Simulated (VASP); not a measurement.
# Al2O5 (I4/m) in VASP: single point with PBE

Aim: the single point of Al2O5 with PBE.

All numbers are computed with VASP 6.6.1; they aren't measurements. Logs are shortened: lines on timing, memory, paths and dates and some standing lists are left out, and cuts for length are marked.

## Step 1: The cell of the first run

It takes space group I4/m (No. 87, tetragonal). Conventional cell: a = 5.248 Å, b = 5.248 Å, c = 5.254 Å, α = 90.00°, β = 90.00°, γ = 90.00°. Al (site symmetry -4) has 4 O at 1.82 Å within 2.4 Å. Within 2.4 Å of O (site symmetry m) lie 2 Al at 1.82 Å and 1 O at 1.88 Å. Within 2.5 Å of O (site symmetry 4/m) lie 4 O at 1.88 Å.

The cell was generated, and may not be a known phase.

## Step 2: Single point, PBE

INCAR reads:

```
SYSTEM = Al2O5
ALGO = Normal
EDIFF = 1E-6
ENCUT = 600
GGA = PE
GGA_COMPAT = .False.
ISIF = 2
ISMEAR = 0
LASPH = .True.
LCHARG = .False.
LREAL = .False.
LWAVE = .False.
NBANDS = 27
NELM = 120
PREC = Accurate
SIGMA = 0.2
```

KPOINTS reads:

```
k-points
0
Gamma
  4 4 4
  0 0 0
```

POSCAR reads:

```
Al2O5
1.0
   -2.6239746677      2.6239746677      2.6268266950
    2.6239746677     -2.6239746677      2.6268266950
    2.6239746677      2.6239746677     -2.6268266950
Al O
2 5
Direct
    0.2500000000      0.7500000000      0.5000000000
    0.7500000000      0.2500000000      0.5000000000
    0.6799293630      0.1609991964      0.8409285594
    0.3200706370      0.8390008036      0.1590714406
    0.8390008036      0.6799293630      0.5189301666
    0.1609991964      0.3200706370      0.4810698334
    0.0000000000      0.0000000000      0.0000000000
```

Potentials or basis: VASP PAW PBE potentials, release 64 (Al, O).

Started as:

```
cat potpaw_PBE.64/Al/POTCAR potpaw_PBE.64/O/POTCAR > POTCAR
mpirun -np 1 vasp_std > vasp.out
```

OUTCAR:

```text
SYSTEM = Al2O5
   EDIFF = 1E-6
   ENCUT = 600
   GGA = PE
   ISIF = 2
   ISMEAR = 0
   LASPH = .True.
   LREAL = .False.
   NELM = 120
   PREC = Accurate

 ion  position               nearest neighbor table
   1  0.250  0.750  0.500-   3 1.82   5 1.82   6 1.82   4 1.82   2 2.63   2 2.63
   2  0.750  0.250  0.500-   4 1.82   5 1.82   6 1.82   3 1.82   1 2.63   1 2.63
   3  0.680  0.161  0.841-   1 1.82   2 1.82   7 1.88
   4  0.320  0.839  0.159-   2 1.82   1 1.82   7 1.88
   5  0.839  0.680  0.519-   1 1.82   2 1.82   7 1.88
   6  0.161  0.320  0.481-   1 1.82   2 1.82   7 1.88
   7  0.000  0.000  0.000-   3 1.88   4 1.88   5 1.88   6 1.88

  LATTYP: Found a body centered tetragonal cell.
 ALAT       =     5.2479493354
 C/A-ratio  =     1.0010869111

  Lattice vectors:

 A1 = (  -2.6239746677,   2.6239746677,   2.6268266950)
 A2 = (   2.6239746677,  -2.6239746677,   2.6268266950)
 A3 = (   2.6239746677,   2.6239746677,  -2.6268266950)

Analysis of symmetry for initial positions (statically):
=====================================================================
 Subroutine PRICEL returns:
 Original cell was already a primitive cell.

 Routine SETGRP: Setting up the symmetry group for a
 body centered tetragonal supercell.

 Subroutine GETGRP returns: Found  8 space group operations
 (whereof  8 operations were pure point group operations)
 out of a pool of 16 trial point group operations.

The static configuration has the point symmetry C_4h.

Analysis of symmetry for dynamics (positions and initial velocities):
=====================================================================
 Subroutine PRICEL returns:
 Original cell was already a primitive cell.

 Routine SETGRP: Setting up the symmetry group for a
 body centered tetragonal supercell.

 Subroutine GETGRP returns: Found  8 space group operations
 (whereof  8 operations were pure point group operations)
 out of a pool of 16 trial point group operations.

The dynamic configuration has the point symmetry C_4h.

 Subroutine INISYM returns: Found  8 space group operations
 (whereof  8 operations are pure point group operations),
 and found     1 'primitive' translations

----------------------------------------------------------------------------------------

                                     Primitive cell

  volume of cell :      72.3454

  direct lattice vectors                    reciprocal lattice vectors
    -2.623974668  2.623974668  2.626826695     0.000000000  0.190550620  0.190343733
     2.623974668 -2.623974668  2.626826695     0.190550620  0.000000000  0.190343733
     2.623974668  2.623974668 -2.626826695     0.190550620  0.190550620  0.000000000

  length of vectors
     4.546504657  4.546504657  4.546504657     0.269333020  0.269333020  0.269479271

  position of ions in fractional coordinates (direct lattice)
     0.250000000  0.750000000  0.500000000
     0.750000000  0.250000000  0.500000000
     0.679929363  0.160999196  0.840928559
     0.320070637  0.839000804  0.159071441
     0.839000804  0.679929363  0.518930167
     0.160999196  0.320070637  0.481069833
     0.000000000  0.000000000  0.000000000

  ion indices of the primitive-cell ions
   primitive index   ion index
                 1           1
                 2           2
                 3           3
                 4           4
                 5           5
                 6           6
                 7           7

----------------------------------------------------------------------------------------

 KPOINTS: k-points

Automatic generation of k-mesh.
 Grid dimensions read from file:
 generate k-points for:    4    4    4

 Generating k-lattice:

  Cartesian coordinates                     Fractional coordinates (reciprocal lattice)
     0.000000000  0.047637655  0.047585933     0.250000000  0.000000000  0.000000000
     0.047637655  0.000000000  0.047585933     0.000000000  0.250000000  0.000000000
     0.047637655  0.047637655  0.000000000     0.000000000  0.000000000  0.250000000

  Length of vectors
     0.067333255  0.067333255  0.067369818

  Shift w.r.t. Gamma in fractional coordinates (k-lattice)
     0.000000000  0.000000000  0.000000000

 Subroutine IBZKPT returns following result:
 ===========================================

 Found     14 irreducible k-points:

 Following reciprocal coordinates:
            Coordinates               Weight
  0.000000  0.000000  0.000000      1.000000
  0.250000 -0.000000  0.000000      8.000000
  0.500000 -0.000000  0.000000      4.000000
  0.250000  0.250000  0.000000      8.000000
  0.500000  0.250000  0.000000      8.000000
 -0.250000  0.500000  0.000000      8.000000
 -0.250000  0.250000  0.000000      4.000000
  0.500000  0.500000  0.000000      2.000000
  0.250000  0.250000  0.250000      2.000000
 -0.250000  0.250000  0.250000      4.000000
  0.500000  0.500000  0.250000      4.000000
 -0.250000  0.500000  0.250000      8.000000
 -0.250000 -0.250000  0.250000      2.000000
  0.500000  0.500000  0.500000      1.000000
   k-points           NKPTS =     14   k-points in BZ     NKDIM =     14   number of bands    NBANDS=     27
   number of dos      NEDOS =    301   number of ions     NIONS =      7
   total plane-waves  NPLWV =  46656
   dimension x,y,z NGX =    36 NGY =   36 NGZ =   36
   dimension x,y,z NGXF=    72 NGYF=   72 NGZF=   72
   ions per type =               2   5
   NGX,Y,Z   is equivalent  to a cutoff of  13.16, 13.16, 13.16 a.u.
   NGXF,Y,Z  is equivalent  to a cutoff of  26.33, 26.33, 26.33 a.u.
 SYSTEM =  Al2O5
   PREC   = accura    normal or accurate (medium, high low for compatibility)
   ISTART =      0    job   : 0-new  1-cont  2-samecut
   ICHARG =      2    charge: 1-file 2-atom 10-const
   ISPIN  =      1    spin polarized calculation?
   LNONCOLLINEAR =      F non collinear calculations
   LSORBIT =      F    spin-orbit coupling
   LASPH  =      T    aspherical Exc in radial PAW
   ENCUT  =  600.0 eV  44.10 Ry    6.64 a.u.   9.08  9.08  9.08*2*pi/ulx,y,z
   NELM   =    120;   NELMIN=  2; NELMDL= -5     # of ELM steps
   EDIFF  = 0.1E-05   stopping-criterion for ELM
   LREAL  =      F    real-space projection
   EDIFFG = 0.1E-04   stopping-criterion for IOM
   NSW    =      0    number of steps for IOM
   IBRION =     -1    ionic relax: 0-MD 1-quasi-New 2-CG
   NFREE  =      0    steps in history (QN), initial steepest desc. (CG)
   ISIF   =      2    stress and relaxation
   ISYM   =      2    0-nonsym 1-usesym 2-fastsym
   POTIM  = 0.5000    time-step for ionic-motion
   TEBEG  =    0.0;   TEEND  =   0.0 temperature during run
   PSTRESS=    0.0 pullay stress
   NELECT =      36.0000    total number of electrons
   NUPDOWN=      -1.0000    fix difference up-down
   EMIN   =  10.00;   EMAX   =-10.00  energy-range for DOS
   EFERMI =   0.00;   METHOD = LEGACY
   ISMEAR =     0;   SIGMA  =   0.20  broadening in eV -4-tet -1-fermi 0-gaus
   EFERMI_NEDOS =   21; number of points for ismear=-14 and -15
   IALGO  =     38    algorithm
   IMIX   =      4    mixing-type and parameters
     AMIX     =   0.40;   BMIX     =  1.00
     AMIX_MAG =   1.60;   BMIX_MAG =  1.00
  volume/ion in A,a.u.               =      10.34        69.74
  Fermi-wavevector in a.u.,A,eV,Ry     =   1.297295  2.451532 22.898258  1.682975
  Thomas-Fermi vector in A             =   2.428697
   LORBIT       =      0    0 simple, 1 ext, 2 COOP (PROOUT), +10 PAW based schemes
   GGA     = PE    functional components
   LHFCALC =     F    Hartree Fock is set to
   AEXX    =    0.0000 exact exchange contribution
   IVDW    =     0    specifies the selected vdW correction
   LEPSILON=     F    determine dielectric tensor
   LRPA    =     F    only Hartree local field effects (RPA)
 non-spin polarized calculation
 Gauss-broadening in eV      SIGMA  =   0.20
  energy-cutoff  :      600.00
  volume of cell :       72.35
 maximum number of plane-waves:      2454
   NGX = 19   NGY = 19   NGZ = 19

 number of electron      35.9999998 magnetization

 Free energy of the ion-electron system (eV)
  ---------------------------------------------------
  ext. energy  EPLUGINS =         0.00000000
  ---------------------------------------------------
  free energy    TOTEN  =       -42.37188581 eV

  energy without entropy =      -42.37188581  energy(sigma->0) =      -42.37188581

 E-fermi :   3.7569     XC(G=0): -10.4124

 val. band max:        2.8726101472   @ k =   0.5000   0.5000   0.0000
 cond. band min:       5.0128124096   @ k =  -0.2500   0.2500   0.2500
 fundamental gap:      2.1402022625
 Fermi energy:         3.7569371006

 k-point     1 :       0.0000    0.0000    0.0000
  band No.  band energies     occupation
      1     -16.8015      2.00000
      2     -13.9276      2.00000
      3     -13.6525      2.00000
      4     -13.6525      2.00000
      5     -12.7569      2.00000
      6      -2.3103      2.00000
[... 19 lines left out ...]
     26      14.7496      0.00000
     27      14.7496      0.00000

 k-point     2 :       0.2500   -0.0000    0.0000
  band No.  band energies     occupation
      1     -16.5840      2.00000
      2     -14.3011      2.00000
      3     -13.8164      2.00000
      4     -13.7179      2.00000
      5     -12.4270      2.00000
      6      -2.6966      2.00000
[... 19 lines left out ...]
     26      14.3872      0.00000
     27      15.2557      0.00000

 k-point     3 :       0.5000   -0.0000    0.0000
  band No.  band energies     occupation
      1     -16.2849      2.00000
      2     -14.7629      2.00000
      3     -13.8412      2.00000
      4     -13.8038      2.00000
      5     -12.2101      2.00000
      6      -2.8645      2.00000
[... 294 lines left out ...]
      1     -16.5058      2.00000
      2     -14.0808      2.00000
      3     -13.8502      2.00000
      4     -13.8502      2.00000
      5     -12.6680      2.00000
      6      -2.3910      2.00000
[... 19 lines left out ...]
     26      14.4195      0.00000
     27      14.4195      0.00000

 k-point    14 :       0.5000    0.5000    0.5000
  band No.  band energies     occupation
      1     -16.2006      2.00000
      2     -14.2389      2.00000
      3     -14.0395      2.00000
      4     -14.0395      2.00000
      5     -12.5231      2.00000
      6      -3.2935      2.00000
[... 19 lines left out ...]
     26      13.9815      0.00000
     27      14.0264      0.00000

------------------------ aborting loop because EDIFF is reached ----------------------------------------

  FORCE on cell =-STRESS in cart. coord.  units (eV):
  Direction    XX          YY          ZZ          XY          YZ          ZX
  --------------------------------------------------------------------------------------
  -------------------------------------------------------------------------------------
  Total       -0.2205070     -0.2205070      0.0551108     -0.0000006     -0.0000000      0.0000000
  in kB       -4.8833989     -4.8833989      1.2204957     -0.0000132     -0.0000000      0.0000000
  external PRESSURE =      -2.8487674 kB  Pullay stress =       0.0000000 kB

 VOLUME and BASIS-vectors are now :
 -----------------------------------------------------------------------------
  energy-cutoff  :      600.00
  volume of cell :       72.35
      direct lattice vectors                 reciprocal lattice vectors
    -2.623974668  2.623974668  2.626826695     0.000000000  0.190550620  0.190343733
     2.623974668 -2.623974668  2.626826695     0.190550620  0.000000000  0.190343733
     2.623974668  2.623974668 -2.626826695     0.190550620  0.190550620  0.000000000

 POSITION                                       TOTAL-FORCE (eV/Angst)
 -----------------------------------------------------------------------------------
      2.62397      0.00000      1.31341         0.000000     -0.000000     -0.000000
      0.00000      2.62397      1.31341         0.000000     -0.000000     -0.000000
      0.84492      3.56823     -0.00000         0.007801      0.016255      0.000000
      1.77906     -0.94426      2.62683        -0.007801     -0.016255     -0.000000
      0.94426      1.77906      2.62683         0.016255     -0.007801      0.000000
      1.67971      0.84492     -0.00000        -0.016255      0.007801     -0.000000
      0.00000      0.00000      0.00000        -0.000000     -0.000000     -0.000000
 -----------------------------------------------------------------------------------
    total drift:                                0.000000     -0.000000     -0.000000

  FREE ENERGIE OF THE ION-ELECTRON SYSTEM (eV)
  ---------------------------------------------------
  free  energy   TOTEN  =       -42.3718858057 eV

  energy  without entropy=      -42.3718858057  energy(sigma->0) =      -42.37188581
```

It took 33 s on 1 thread of Intel Xeon 8481C, shared host; peak memory 0.2 GiB.

What came out:

```yaml
Free_energy: -42.3719 eV
Pressure: -0.3 GPa
Largest_force: 0.018 eV/Å
Band_gap_on_the_k_mesh: 2.14 eV (least direct gap 2.29 eV)
```

Forces in eV/Å, atoms in the order of the input:
```
Al   0.000  0.000  0.000
Al   0.000  0.000  0.000
O    0.008  0.016  0.000
O   -0.008 -0.016  0.000
O    0.016 -0.008  0.000
O   -0.016  0.008  0.000
O    0.000  0.000  0.000
```

Caveat: the k points lie up to 0.42 Å⁻¹ apart.
